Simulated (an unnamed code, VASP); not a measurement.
**TaF3 in VASP and in the unnamed code**

INCAR

```
ALGO = Normal
EDIFF = 1E-6
ENCUT = 600
GGA_COMPAT = F
ISIF = 2
ISMEAR = -1
LASPH = T
LCHARG = T
LELF = T
LREAL = F
LVHAR = T
LWAVE = F
NBANDS = 24
NELM = 120
PREC = Accurate
SIGMA = 0.15
```

KPOINTS

```
k-points
0
Gamma
  8 8 8
```

File POSCAR:

```
TaF3
1.0
    4.1666460000      0.0000000000      0.0000000000
    0.0000000000      4.1666460000      0.0000000000
    0.0000000000      0.0000000000      4.1666460000
Ta F
1 3
Direct
    0.0000000000      0.0000000000      0.0000000000
    0.0000000000      0.5000000000      0.0000000000
    0.5000000000      0.0000000000      0.0000000000
    0.0000000000      0.0000000000      0.5000000000
```

Input for the unnamed code:

```yaml
crystal:
  lattice:
    - [4.166646, 0.0, 0.0]
    - [0.0, 4.166646, 0.0]
    - [0.0, 0.0, 4.166646]
  atoms:
    - { symbol: Ta, position: [0.0, 0.0, 0.0] }
    - { symbol: F, position: [0.0, 0.5, 0.0] }
    - { symbol: F, position: [0.5, 0.0, 0.0] }
    - { symbol: F, position: [0.0, 0.0, 0.5] }
basis:
  ecutwfc: 489.804952427784
kpoints:
  mp_grid:
    grid: [8, 8, 8]
hamiltonian:
  xc: lda
scf:
  occupations:
    method: fermi_dirac
    width: 0.15
output:
  stress: true
```

Alike in both runs: task single point; functional LDA; k mesh 8 × 8 × 8; occupations fermi-dirac, width 0.15 eV; no spin polarisation.

```csv
,VASP,unnamed code
version,VASP 6.6.1,unnamed code
potentials or method,"VASP PAW LDA potentials, release 64 (Ta_pv, F), cutoff 600 eV","plane waves, PAW"
valence electrons in the cell,32,34
```

|  | VASP | unnamed code | unnamed code less VASP |
| --- | --- | --- | --- |
| pressure (GPa) | -9.4 | -9.5 | -0.11 |

LDA's correlation is that of Perdew and Zunger in VASP and of Perdew and Wang (1992) in the unnamed code. VASP's potentials hold 32 valence electrons a cell and the unnamed code's 34, so a difference there can come from the potentials and not from the codes.

Spin-orbit coupling is off throughout.
